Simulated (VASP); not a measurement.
# AgI (P6_3mc) in VASP: notebook

AgI is run at these levels: PBEsol; tasks: single point.

All numbers are computed with VASP 6.6.1; they aren't measurements. Logs are shortened: lines on timing, memory, paths and dates and some standing lists are left out, and cuts for length are marked.

## Step 1: The cell of the first run

It takes space group P6_3mc (No. 186, hexagonal). Conventional cell: a = 4.559 Å, b = 4.559 Å, c = 7.454 Å, α = 90.00°, β = 90.00°, γ = 120.00°. Within 3.7 Å of Ag (site symmetry 3m) lie 4 I at 2.79 Å. Within 3.7 Å of I (site symmetry 3m) lie 4 Ag at 2.79 Å.

## Step 2: Single point, PBEsol, non-collinear spin, zero start, spin-orbit coupling

The input, INCAR:

```
SYSTEM = AgI
  PREC = Accurate
  ENCUT = 500
  EDIFF = 1E-6
  ISMEAR = 0
  SIGMA = 0.01
  LREAL = .False.
  LASPH = .True.
  NELM = 200
  ALGO = Normal
  ISIF = 2
  LWAVE = .False.
  LCHARG = .True.
  MAGMOM = 0 0 0 0 0 0 0 0 0 0 0 0
  LORBIT = 11
  LSORBIT = .True.
  GGA_COMPAT = .False.
  LORBMOM = .True.
  LMAXMIX = 4
  GGA = PS
  LVHAR = .True.
  NBANDS = 50
```

The input, KPOINTS:

```
Automatic mesh
0
Gamma
  6 6 4
  0 0 0
```

The input, POSCAR:

```
AgI
1.0
    4.5590943184      0.0000000000      0.0000000000
   -2.2795471592      3.9482914980      0.0000000000
    0.0000000000      0.0000000000      7.4539507573
Ag I
2 2
Direct
    0.6666666667      0.3333333333      0.6275530660
    0.3333333333      0.6666666667      0.1275530660
    0.6666666667      0.3333333333      0.0024469340
    0.3333333333      0.6666666667      0.5024469340
```

Potentials or basis: VASP PAW PBE potentials, release 64 (Ag, I).

The run is started by

```
> cat potpaw_PBE.64/Ag/POTCAR potpaw_PBE.64/I/POTCAR > POTCAR
> mpirun -np 1 vasp_ncl > vasp.out
```

OUTCAR:

```text
SYSTEM = AgI
   PREC = Accurate
   ENCUT = 500
   EDIFF = 1E-6
   ISMEAR = 0
   LREAL = .False.
   LASPH = .True.
   NELM = 200
   ISIF = 2
   LORBIT = 11
   LSORBIT = .True.
   GGA = PS

 ion  position               nearest neighbor table
   1  0.667  0.333  0.628-   4 2.79   4 2.79   4 2.79   3 2.79
   2  0.333  0.667  0.128-   3 2.79   3 2.79   3 2.79   4 2.79
   3  0.667  0.333  0.002-   2 2.79   2 2.79   2 2.79   1 2.79
   4  0.333  0.667  0.502-   1 2.79   1 2.79   1 2.79   2 2.79

  LATTYP: Found a hexagonal cell.
 ALAT       =     4.5590943184
 C/A-ratio  =     1.6349630512

  Lattice vectors:

 A1 = (   4.5590943184,   0.0000000000,   0.0000000000)
 A2 = (  -2.2795471592,   3.9482914980,   0.0000000000)
 A3 = (   0.0000000000,   0.0000000000,   7.4539507573)

Analysis of symmetry for initial positions (statically):
=====================================================================
 Subroutine PRICEL returns:
 Original cell was already a primitive cell.

 Routine SETGRP: Setting up the symmetry group for a
 hexagonal supercell.

 Subroutine GETGRP returns: Found 12 space group operations
 (whereof  6 operations were pure point group operations)
 out of a pool of 24 trial point group operations.

The static configuration has the point symmetry C_3v.
 The point group associated with its full space group is C_6v.

Analysis of symmetry for dynamics (positions and initial velocities):
=====================================================================
 Subroutine PRICEL returns:
 Original cell was already a primitive cell.

 Routine SETGRP: Setting up the symmetry group for a
 hexagonal supercell.

 Subroutine GETGRP returns: Found 12 space group operations
 (whereof  6 operations were pure point group operations)
 out of a pool of 24 trial point group operations.

The dynamic configuration has the point symmetry C_3v.
 The point group associated with its full space group is C_6v.

Analysis of structural, dynamic, and magnetic symmetry:
=====================================================================
 Subroutine PRICEL returns:
 Original cell was already a primitive cell.

 Routine SETGRP: Setting up the symmetry group for a
 hexagonal supercell.

 Subroutine GETGRP returns: Found 12 space group operations
 (whereof  6 operations were pure point group operations)
 out of a pool of 24 trial point group operations.

The overall configuration has the point symmetry C_3v.
 The point group associated with its full space group is C_6v.

 Subroutine INISYM returns: Found 12 space group operations
 (whereof  6 operations are pure point group operations),
 and found     1 'primitive' translations

----------------------------------------------------------------------------------------

                                     Primitive cell

  volume of cell :     134.1758

  direct lattice vectors                    reciprocal lattice vectors
     4.559094318  0.000000000  0.000000000     0.219341810  0.126637053  0.000000000
    -2.279547159  3.948291498  0.000000000     0.000000000  0.253274106  0.000000000
     0.000000000  0.000000000  7.453950757     0.000000000  0.000000000  0.134157044

  length of vectors
     4.559094318  4.559094318  7.453950757     0.253274106  0.253274106  0.134157044

  position of ions in fractional coordinates (direct lattice)
     0.666666667  0.333333333  0.627553066
     0.333333333  0.666666667  0.127553066
     0.666666667  0.333333333  0.002446934
     0.333333333  0.666666667  0.502446934

  ion indices of the primitive-cell ions
   primitive index   ion index
                 1           1
                 2           2
                 3           3
                 4           4

----------------------------------------------------------------------------------------

 KPOINTS: Automatic mesh

Automatic generation of k-mesh.
 Grid dimensions read from file:
[... 111 lines left out ...]
  ext. energy  EPLUGINS =         0.00000000
  ---------------------------------------------------
  free energy    TOTEN  =       -11.21671565 eV

  energy without entropy =      -11.21671565  energy(sigma->0) =      -11.21671565

 E-fermi :   3.5668     XC(G=0):  -8.7289

 val. band max:        3.4669915681   @ k =   0.0000   0.0000   0.0000
 cond. band min:       4.4732524659   @ k =   0.0000   0.0000   0.0000
 fundamental gap:      1.0062608978
 Fermi energy:         3.5668166500

 k-point     1 :       0.0000    0.0000    0.0000
  band No.  band energies     occupation
      1      -9.7211      1.00000
      2      -9.7211      1.00000
      3      -9.4071      1.00000
      4      -9.4071      1.00000
      5      -1.2767      1.00000
      6      -1.2767      1.00000
[... 1213 lines left out ...]
     47       9.9918      0.00000
     48       9.9918      0.00000

 [... further k-points ...]

 [bands above 48 left out]

------------------------ aborting loop because EDIFF is reached ----------------------------------------

  FORCE on cell =-STRESS in cart. coord.  units (eV):
  Direction    XX          YY          ZZ          XY          YZ          ZX
  --------------------------------------------------------------------------------------
  -------------------------------------------------------------------------------------
  Total       -0.0028980     -0.0028980     -0.0131442      0.0000000      0.0000000      0.0000000
  in kB       -0.0346052     -0.0346052     -0.1569531      0.0000000      0.0000000      0.0000000
  external PRESSURE =      -0.0753878 kB  Pullay stress =       0.0000000 kB

 VOLUME and BASIS-vectors are now :
 -----------------------------------------------------------------------------
  energy-cutoff  :      500.00
  volume of cell :      134.18
      direct lattice vectors                 reciprocal lattice vectors
     4.559094318  0.000000000  0.000000000     0.219341810  0.126637053  0.000000000
    -2.279547159  3.948291498  0.000000000     0.000000000  0.253274106  0.000000000
     0.000000000  0.000000000  7.453950757     0.000000000  0.000000000  0.134157044

 POSITION                                       TOTAL-FORCE (eV/Angst)
 -----------------------------------------------------------------------------------
      2.27955      1.31610      4.67775        -0.000000     -0.000000      0.000647
     -0.00000      2.63219      0.95077         0.000000     -0.000000      0.000647
      2.27955      1.31610      0.01824        -0.000000     -0.000000     -0.000647
     -0.00000      2.63219      3.74521         0.000000      0.000000     -0.000647
 -----------------------------------------------------------------------------------
    total drift:                               -0.000000      0.000000      0.001939

  FREE ENERGIE OF THE ION-ELECTRON SYSTEM (eV)
  ---------------------------------------------------
  free  energy   TOTEN  =       -11.2167156476 eV

  energy  without entropy=      -11.2167156476  energy(sigma->0) =      -11.21671565

 orbital moment (x)

 # of ion     p       d       tot
 ----------------------------------------
  1         0.000  -0.000  -0.000
  2         0.000   0.000   0.000
  3         0.000  -0.000   0.000
  4         0.000   0.000   0.000
 ----------------------------------------
            0.000  -0.000  -0.000

 orbital moment (y)

 # of ion     p       d       tot
 ----------------------------------------
  1         0.000   0.000   0.000
  2        -0.000  -0.000  -0.000
  3         0.000  -0.000   0.000
  4        -0.000   0.000  -0.000
 ----------------------------------------
            0.000  -0.000  -0.000

 orbital moment (z)

 # of ion     p       d       tot
 ----------------------------------------
  1        -0.000  -0.000  -0.000
  2         0.000   0.000   0.000
  3         0.000  -0.000  -0.000
  4         0.000   0.000   0.000
 ----------------------------------------
            0.000  -0.000  -0.000

 Spin-Orbit-Coupling matrix elements

 Ion:    1  E_soc:     -0.0470879
 l=   1
     0.0000000    -0.0020785    -0.0021108
    -0.0020785     0.0000000    -0.0020785
    -0.0021108    -0.0020785     0.0000000
 l=   2
     0.0000000    -0.0011421     0.0000000    -0.0011421    -0.0046399
    -0.0011421     0.0000000    -0.0034755    -0.0011166    -0.0011421
     0.0000000    -0.0034755     0.0000000    -0.0034755     0.0000000
    -0.0011421    -0.0011166    -0.0034755     0.0000000    -0.0011421
    -0.0046399    -0.0011421     0.0000000    -0.0011421     0.0000000
 l=   3
     0.0000000     0.0000000     0.0000000     0.0000000     0.0000000     0.0000000     0.0000000
     0.0000000     0.0000000     0.0000000     0.0000000     0.0000000     0.0000000     0.0000000
     0.0000000     0.0000000     0.0000000     0.0000000     0.0000000     0.0000000     0.0000000
     0.0000000     0.0000000     0.0000000     0.0000000     0.0000000     0.0000000     0.0000000
[... 49 lines left out ...]
 l=   2
     0.0000000    -0.0000193     0.0000000    -0.0000193    -0.0001076
    -0.0000193     0.0000000    -0.0000811    -0.0000119    -0.0000193
     0.0000000    -0.0000811     0.0000000    -0.0000811     0.0000000
    -0.0000193    -0.0000119    -0.0000811     0.0000000    -0.0000193
    -0.0001076    -0.0000193     0.0000000    -0.0000193     0.0000000
 l=   3
     0.0000000     0.0000000     0.0000000     0.0000000     0.0000000     0.0000000     0.0000000
     0.0000000     0.0000000     0.0000000     0.0000000     0.0000000     0.0000000     0.0000000
     0.0000000     0.0000000     0.0000000     0.0000000     0.0000000     0.0000000     0.0000000
     0.0000000     0.0000000     0.0000000     0.0000000     0.0000000     0.0000000     0.0000000
     0.0000000     0.0000000     0.0000000     0.0000000     0.0000000     0.0000000     0.0000000
     0.0000000     0.0000000     0.0000000     0.0000000     0.0000000     0.0000000     0.0000000
     0.0000000     0.0000000     0.0000000     0.0000000     0.0000000     0.0000000     0.0000000

 total charge

# of ion       s       p       d       tot
------------------------------------------
    1        0.315   0.240   9.285   9.839
    2        0.315   0.240   9.285   9.839
    3        1.496   2.743   0.038   4.277
    4        1.496   2.743   0.038   4.277
--------------------------------------------------
tot          3.622   5.965  18.646  28.233

 magnetization (x)

# of ion       s       p       d       tot
------------------------------------------
    1        0.000   0.000   0.000   0.000
    2        0.000   0.000   0.000   0.000
    3        0.000   0.000  -0.000  -0.000
    4        0.000   0.000   0.000   0.000
--------------------------------------------------
tot          0.000   0.000   0.000   0.000

 magnetization (y)

# of ion       s       p       d       tot
------------------------------------------
    1        0.000   0.000   0.000   0.000
    2        0.000   0.000   0.000   0.000
    3        0.000   0.000   0.000   0.000
    4        0.000   0.000   0.000   0.000
--------------------------------------------------
tot          0.000   0.000   0.000   0.000

 magnetization (z)

# of ion       s       p       d       tot
------------------------------------------
    1       -0.000  -0.000  -0.000  -0.000
    2       -0.000  -0.000  -0.000  -0.000
    3       -0.000   0.000   0.000   0.000
    4        0.000   0.000  -0.000   0.000
--------------------------------------------------
tot         -0.000   0.000  -0.000  -0.000
```

It took 3.7 min on 1 thread of Intel Xeon 6975P-C (Granite Rapids), shared host; peak memory 0.66 GiB.

What came out:

```yaml
Free_energy: -11.2167 eV
Pressure: 0.0 GPa
Net_moment: 0.00 μB per cell
Valence_electrons_inside_the_program's_atomic_spheres: Ag 9.84; I 4.28
```

Moments on the atoms (μB; x, y, z):
```
Ag  0.00 0.00 0.00
Ag  0.00 0.00 0.00
I   0.00 0.00 0.00
I   0.00 0.00 0.00
```

Caveat: the PAW data sets were made with another functional, which shifts forces and pressure a little.

## Step 3: Single point, PBEsol, non-collinear spin, zero start, spin-orbit coupling (film at in-plane strain +0.005)

The input, INCAR:

```
ALGO = Normal ; EDIFF = 1E-6
ENCUT = 500 ; GGA = PS
GGA_COMPAT = F ; ISIF = 2
ISMEAR = 0 ; LASPH = T
LCHARG = T ; LMAXMIX = 4
LORBIT = 11 ; LORBMOM = T
LREAL = F ; LSORBIT = T
LVHAR = T ; LWAVE = F
MAGMOM = 0 0 0 0 0 0 0 0 0 0 0 0 ; NBANDS = 50
NELM = 200 ; PREC = Accurate
SIGMA = 0.01
```

The input, KPOINTS:

```
k-points
0
Gamma
  6 6 4
```

The input, POSCAR:

```
AgI
1.0
    4.5818897900      0.0000000000      0.0000000000
   -2.2909448950      3.9680329555      0.0000000000
    0.0000000000      0.0000000000      7.4102661896
Ag I
2 2
Direct
    0.6666666667      0.3333333333      0.6260841408
    0.3333333333      0.6666666667      0.1260841408
    0.6666666667      0.3333333333      0.0039158592
    0.3333333333      0.6666666667      0.5039158592
```

Potentials or basis: VASP PAW PBE potentials, release 64 (Ag, I).

The run is started by

```
> cat potpaw_PBE.64/Ag/POTCAR potpaw_PBE.64/I/POTCAR > POTCAR
> mpirun -np 1 vasp_ncl > vasp.out
```

OUTCAR:

```text
EDIFF = 1E-6
   ENCUT = 500
   GGA = PS
   ISIF = 2
   ISMEAR = 0
   LASPH = T
   LORBIT = 11
   LREAL = F
   LSORBIT = T
   NELM = 200
   PREC = Accurate

 ion  position               nearest neighbor table
   1  0.667  0.333  0.626-   4 2.80   4 2.80   4 2.80   3 2.80
   2  0.333  0.667  0.126-   3 2.80   3 2.80   3 2.80   4 2.80
   3  0.667  0.333  0.004-   2 2.80   2 2.80   2 2.80   1 2.80
   4  0.333  0.667  0.504-   1 2.80   1 2.80   1 2.80   2 2.80

  LATTYP: Found a hexagonal cell.
 ALAT       =     4.5818897900
 C/A-ratio  =     1.6172947254

  Lattice vectors:

 A1 = (   4.5818897900,   0.0000000000,   0.0000000000)
 A2 = (  -2.2909448950,   3.9680329555,   0.0000000000)
 A3 = (   0.0000000000,   0.0000000000,   7.4102661896)

Analysis of symmetry for initial positions (statically):
=====================================================================
 Subroutine PRICEL returns:
 Original cell was already a primitive cell.

 Routine SETGRP: Setting up the symmetry group for a
 hexagonal supercell.

 Subroutine GETGRP returns: Found 12 space group operations
 (whereof  6 operations were pure point group operations)
 out of a pool of 24 trial point group operations.

The static configuration has the point symmetry C_3v.
 The point group associated with its full space group is C_6v.

Analysis of symmetry for dynamics (positions and initial velocities):
=====================================================================
 Subroutine PRICEL returns:
 Original cell was already a primitive cell.

 Routine SETGRP: Setting up the symmetry group for a
 hexagonal supercell.

 Subroutine GETGRP returns: Found 12 space group operations
 (whereof  6 operations were pure point group operations)
 out of a pool of 24 trial point group operations.

The dynamic configuration has the point symmetry C_3v.
 The point group associated with its full space group is C_6v.

Analysis of structural, dynamic, and magnetic symmetry:
=====================================================================
 Subroutine PRICEL returns:
[... 1450 lines left out ...]
  1        -0.000  -0.000  -0.000
  2         0.000   0.000   0.000
  3         0.000  -0.000   0.000
  4         0.000   0.000   0.000
 ----------------------------------------
           -0.000  -0.000  -0.000

 orbital moment (z)

 # of ion     p       d       tot
 ----------------------------------------
  1         0.000   0.000   0.000
  2         0.000   0.000   0.000
  3         0.000   0.000   0.000
  4         0.000   0.000   0.000
 ----------------------------------------
            0.000   0.000   0.000

 Spin-Orbit-Coupling matrix elements

 Ion:    1  E_soc:     -0.0469589
 l=   1
     0.0000000    -0.0020558    -0.0021014
    -0.0020558     0.0000000    -0.0020558
    -0.0021014    -0.0020558     0.0000000
 l=   2
     0.0000000    -0.0011431     0.0000000    -0.0011431    -0.0046362
    -0.0011431     0.0000000    -0.0034698    -0.0011181    -0.0011431
     0.0000000    -0.0034698     0.0000000    -0.0034698     0.0000000
    -0.0011431    -0.0011181    -0.0034698     0.0000000    -0.0011431
    -0.0046362    -0.0011431     0.0000000    -0.0011431     0.0000000
 l=   3
     0.0000000     0.0000000     0.0000000     0.0000000     0.0000000     0.0000000     0.0000000
     0.0000000     0.0000000     0.0000000     0.0000000     0.0000000     0.0000000     0.0000000
     0.0000000     0.0000000     0.0000000     0.0000000     0.0000000     0.0000000     0.0000000
     0.0000000     0.0000000     0.0000000     0.0000000     0.0000000     0.0000000     0.0000000
[... 49 lines left out ...]
 l=   2
     0.0000000    -0.0000189     0.0000000    -0.0000189    -0.0001077
    -0.0000189     0.0000000    -0.0000800    -0.0000116    -0.0000189
     0.0000000    -0.0000800     0.0000000    -0.0000800     0.0000000
    -0.0000189    -0.0000116    -0.0000800     0.0000000    -0.0000189
    -0.0001077    -0.0000189     0.0000000    -0.0000189     0.0000000
 l=   3
     0.0000000     0.0000000     0.0000000     0.0000000     0.0000000     0.0000000     0.0000000
     0.0000000     0.0000000     0.0000000     0.0000000     0.0000000     0.0000000     0.0000000
     0.0000000     0.0000000     0.0000000     0.0000000     0.0000000     0.0000000     0.0000000
     0.0000000     0.0000000     0.0000000     0.0000000     0.0000000     0.0000000     0.0000000
     0.0000000     0.0000000     0.0000000     0.0000000     0.0000000     0.0000000     0.0000000
     0.0000000     0.0000000     0.0000000     0.0000000     0.0000000     0.0000000     0.0000000
     0.0000000     0.0000000     0.0000000     0.0000000     0.0000000     0.0000000     0.0000000

 total charge

# of ion       s       p       d       tot
------------------------------------------
    1        0.313   0.237   9.285   9.835
    2        0.313   0.237   9.285   9.835
    3        1.497   2.742   0.038   4.276
    4        1.497   2.742   0.038   4.276
--------------------------------------------------
tot          3.619   5.958  18.645  28.223

 magnetization (x)

# of ion       s       p       d       tot
------------------------------------------
    1        0.000   0.000  -0.000   0.000
    2       -0.000   0.000  -0.000  -0.000
    3        0.000  -0.000  -0.000  -0.000
    4        0.000  -0.000   0.000  -0.000
--------------------------------------------------
tot          0.000   0.000  -0.000   0.000

 magnetization (y)

# of ion       s       p       d       tot
------------------------------------------
    1        0.000   0.000   0.000   0.000
    2        0.000   0.000   0.000   0.000
    3        0.000   0.000   0.000   0.000
    4        0.000   0.000   0.000   0.000
--------------------------------------------------
tot          0.000   0.000   0.000   0.000

 magnetization (z)

# of ion       s       p       d       tot
------------------------------------------
    1        0.000  -0.000  -0.000   0.000
    2        0.000  -0.000   0.000   0.000
    3        0.000  -0.000  -0.000  -0.000
    4       -0.000  -0.000  -0.000  -0.000
--------------------------------------------------
tot          0.000  -0.000  -0.000   0.000
```

Run time: 3.4 min. Hardware: 1 thread of Intel Xeon 6975P-C (Granite Rapids), shared host; peak memory 0.67 GiB.

Results:

```
Free energy                                           : -11.2159 eV
Pressure                                              : -0.1 GPa
Net moment                                            : 0.00 μB per cell
Valence electrons inside the program's atomic spheres : Ag 9.84; I 4.28
```

Moments on the atoms (μB; x, y, z):
```
Ag  0.00 0.00 0.00
Ag  0.00 0.00 0.00
I   0.00 0.00 0.00
I   0.00 0.00 0.00
```

Caveat: the cell differs from its parent crystal (film at in-plane strain +0.005); the PAW data sets were made with another functional, which shifts forces and pressure a little.
